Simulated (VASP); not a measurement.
# Na (Fm-3m) in VASP: notebook, part 2 of 2

VASP 6.6.1. Earlier steps stand in the parts before.

### Step 5. Relaxation of cell and atoms, PBEsol, target pressure 400 GPa, at which the enthalpy is minimised

This run uses another cell than the first one, of 6.33 Å³/atom.

Input file INCAR:

```
SYSTEM = Na
PREC     = Accurate       ! precision mode
ENCUT    = 500            ! plane-wave cutoff, eV
EDIFF    = 1E-7           ! SCF threshold, eV
ISMEAR   = 0              ! smearing method
SIGMA    = 0.1            ! smearing width, eV
LREAL    = .False.        ! projectors in reciprocal space
LASPH    = .True.         ! aspherical terms in the spheres
NELM     = 120            ! most SCF steps
ALGO     = Normal         ! electronic algorithm
ISIF     = 3              ! what is computed and relaxed
LWAVE    = .False.        ! write WAVECAR
LCHARG   = .False.        ! write CHGCAR
GGA      = PS             ! functional
IBRION   = 2              ! ionic algorithm
NSW      = 70             ! ionic steps
EDIFFG   = -0.004         ! ionic threshold
PSTRESS  = 4000.0       
GGA_COMPAT= .False.      
NELMIN   = 4
```

Input file KPOINTS:

```
Automatic mesh
0
Gamma
  22 22 22
  0 0 0
```

Input file POSCAR:

```
Na
1.0
    0.0000000000      1.4682699204      1.4682699204
    1.4682699204      0.0000000000      1.4682699204
    1.4682699204      1.4682699204      0.0000000000
Na
1
Direct
    0.0000000000      0.0000000000      0.0000000000
```

Started as:

```
$ cat potpaw_PBE.64/Na_pv/POTCAR > POTCAR
$ mpirun -np 1 vasp_std > vasp.out
```

It took 13 s on 1 thread of Intel Xeon (Emerald Rapids), shared host; peak memory 0.12 GiB.

The run converged. Its results:

| Quantity | Value |
| --- | --- |
| Free energy | 6.9705 eV |
| Relaxed volume | 6.36 Å³/atom |
| Relaxed cell | a = 2.079 Å, b = 2.079 Å, c = 2.079 Å, α = 60.00°, β = 60.00°, γ = 60.00° |
| Space group after relaxing (to 0.1 Å) | Fm-3m (No. 225) |
| Energy change on relaxing (the run minimises the enthalpy) | -68.7 meV/atom |
| Ionic steps | 3 |
| Pressure after relaxing | 400.0 GPa |
| Band gap on the k mesh | zero (an odd number of electrons rules out a gap without spin polarisation) |

The path:
| step | energy change (eV) | largest force (eV/Å) | pressure (GPa) | volume (Å³) |
| --- | --- | --- | --- | --- |
| 1 | 0.0000 | 0.0000 | 404.48 | 6.33 |
| 2 | -0.3993 | 0.0000 | 378.49 | 6.49 |
| 3 | -0.0687 | 0.0000 | 399.97 | 6.36 |

Final structure:
```
Na
1.0
     0.00000    1.47038    1.47038
     1.47038    0.00000    1.47038
     1.47038    1.47038    0.00000
Na
1
Direct
  0.00000 0.00000 0.00000
```

Levels at points of the mesh, in eV from the Fermi level:
| k point | band 1 | band 2 | band 3 | band 4 | band 5 | band 6 | band 7 |
| --- | --- | --- | --- | --- | --- | --- | --- |
| (0.00, 0.00, 0.00) | -29.19 | -29.19 | -29.19 | -9.03 | 24.08 | 24.08 | 24.08 |
| (0.50, 0.00, 0.00) | -33.53 | -29.59 | -29.59 | 1.76 | 1.92 | 21.02 | 21.02 |
| (0.50, 0.50, 0.00) | -33.01 | -30.45 | -30.45 | 0.68 | 6.50 | 8.65 | 22.32 |

Caveat: the cell is relaxed towards a set pressure, so the run minimises the enthalpy, not the energy; atoms lie so close that the PAW spheres overlap strongly, which falsifies energies and pressures; the PAW data sets were made with another functional, which shifts forces and pressure a little.

### Step 6. Single point, PBEsol

This run uses another cell than the first one, of 13.70 Å³/atom.

Input file INCAR:

```
PREC = Accurate ; ENCUT = 500
EDIFF = 1E-6 ; ISMEAR = 0
SIGMA = 0.1 ; LREAL = F
LASPH = T ; NELM = 120
ALGO = Normal ; ISIF = 2
LWAVE = F ; LCHARG = F
GGA = PS ; NBANDS = 10
GGA_COMPAT = F
```

Input file KPOINTS:

```
regular mesh
0
Gamma
  22 22 22
```

Input file POSCAR:

```
Na
1.0
    0.0000000000      1.8992304279      1.8992304279
    1.8992304279      0.0000000000      1.8992304279
    1.8992304279      1.8992304279      0.0000000000
Na
1
Direct
    0.0000000000      0.0000000000      0.0000000000
```

Potentials or basis: VASP PAW PBE potentials, release 64 (Na_pv).

Started as:

```
$ cat potpaw_PBE.64/Na_pv/POTCAR > POTCAR
$ mpirun -np 1 vasp_std > vasp.out
```

It used 21 s of CPU time on 1 thread of Intel(R) Xeon(R) Processor (Emerald Rapids), with other jobs on the host.

Results (log left out):

* Free energy: 0.1269 eV
* Pressure: 47.9 GPa
* Band gap on the k mesh: zero (an odd number of electrons rules out a gap without spin polarisation)

Levels at points of the mesh, in eV from the Fermi level:
| k point | band 2 | band 3 | band 4 | band 5 | band 6 | band 7 |
| --- | --- | --- | --- | --- | --- | --- |
| (0.00, 0.00, 0.00) | -25.27 | -25.27 | -6.21 | 18.23 | 18.23 | 18.23 |
| (0.50, 0.00, 0.00) | -25.35 | -25.35 | 0.80 | 1.96 | 16.37 | 16.37 |
| (0.50, 0.50, 0.00) | -25.51 | -25.51 | 3.03 | 3.49 | 8.96 | 13.96 |

Caveat: the cell stands under pressure; the PAW data sets were made with another functional, which shifts forces and pressure a little.

### Step 7. Relaxation of cell and atoms, PBEsol, target pressure 300 GPa, at which the enthalpy is minimised

This run uses another cell than the first one, of 7.07 Å³/atom.

Input file INCAR:

```
  PREC = Accurate
  ENCUT = 500
  EDIFF = 1E-7
  ISMEAR = 0
  SIGMA = 0.1
  LREAL = F
  LASPH = T
  NELM = 120
  ALGO = Normal
  ISIF = 3
  LWAVE = F
  LCHARG = F
  GGA = PS
  IBRION = 2
  NSW = 70
  EDIFFG = -0.004
  PSTRESS = 3000.0
  GGA_COMPAT = F
  NELMIN = 4
```

Input file KPOINTS:

```
Automatic mesh
0
Gamma
  22 22 22
```

Input file POSCAR:

```
Na
1.0
    0.0000000000      1.5234559681      1.5234559681
    1.5234559681      0.0000000000      1.5234559681
    1.5234559681      1.5234559681      0.0000000000
Na
1
Direct
    0.0000000000      0.0000000000      0.0000000000
```

Started as:

```
$ cat potpaw_PBE.64/Na_pv/POTCAR > POTCAR
$ mpirun -np 1 vasp_std > vasp.out
```

Run time: 19 s. Hardware: 1 thread of Intel Xeon (Emerald Rapids), shared host; peak memory 0.12 GiB.

Results (log left out):

* Free energy: 5.3676 eV
* Relaxed volume: 7.10 Å³/atom
* Relaxed cell: a = 2.157 Å, b = 2.157 Å, c = 2.157 Å, α = 60.00°, β = 60.00°, γ = 60.00°
* Space group after relaxing (to 0.1 Å): Fm-3m (No. 225)
* Energy change on relaxing (the run minimises the enthalpy): -49.9 meV/atom
* Ionic steps: 3
* Pressure after relaxing: 300.0 GPa
* Band gap on the k mesh: zero (an odd number of electrons rules out a gap without spin polarisation)

The path:
| step | energy change (eV) | largest force (eV/Å) | pressure (GPa) | volume (Å³) |
| --- | --- | --- | --- | --- |
| 1 | 0.0000 | 0.0000 | 302.98 | 7.07 |
| 2 | -0.2496 | 0.0000 | 288.15 | 7.21 |
| 3 | -0.0499 | 0.0000 | 299.99 | 7.10 |

Final structure:
```xyz
1
Lattice="0.0000 1.5254 1.5254 1.5254 0.0000 1.5254 1.5254 1.5254 0.0000" Properties=species:S:1:pos:R:3 pbc="T T T"
Na    0.0000    0.0000    0.0000
```

Levels at points of the mesh, in eV from the Fermi level:
```tsv
k point	band 1	band 2	band 3	band 4	band 5	band 6	band 7
(0.00, 0.00, 0.00)	-28.36	-28.36	-28.36	-8.75	23.28	23.28	23.28
(0.50, 0.00, 0.00)	-31.85	-28.69	-28.69	1.50	2.00	20.44	20.44
(0.50, 0.50, 0.00)	-31.44	-29.38	-29.38	1.30	5.89	8.96	20.90
```

Caveat: the cell is relaxed towards a set pressure, so the run minimises the enthalpy, not the energy; the PAW data sets were made with another functional, which shifts forces and pressure a little.

### Step 8. Overview

| task | cell | k mesh | gap on the mesh (eV) | pressure (GPa) |
| --- | --- | --- | --- | --- |
| single point | a = 2.267 Å, angles 60.0°, 1 atom | 22 × 22 × 22 | none | 201.7 |
| single point | a = 2.267 Å, angles 60.0°, 1 atom | 14 × 14 × 14 | none | 201.8 |
| single point | a = 2.154 Å, angles 60.0°, 1 atom | 22 × 22 × 22 | none | 303.0 |
| relaxation of cell and atoms | relaxed to 400 GPa from a = 2.076 Å, angles 60.0°, 1 atom | 22 × 22 × 22 | none | 400.0 |
| single point | a = 2.686 Å, angles 60.0°, 1 atom | 22 × 22 × 22 | none | 47.9 |
| relaxation of cell and atoms | relaxed to 300 GPa from a = 2.154 Å, angles 60.0°, 1 atom | 22 × 22 × 22 | none | 300.0 |

Alike in all rows: level PBEsol; potentials or basis VASP PAW PBE potentials, release 64 (Na_pv); no spin polarisation; cutoff (eV) 500; smearing gaussian 0.1 eV.

Caveats: the PAW data sets were made with another functional, which shifts forces and pressure a little; the cell stands under pressure (at least some runs); the cell is relaxed towards a set pressure, so the run minimises the enthalpy, not the energy (at least some runs); atoms lie so close that the PAW spheres overlap strongly, which falsifies energies and pressures (at least some runs).

Absolute energies hang on the potentials; compare differences alone.
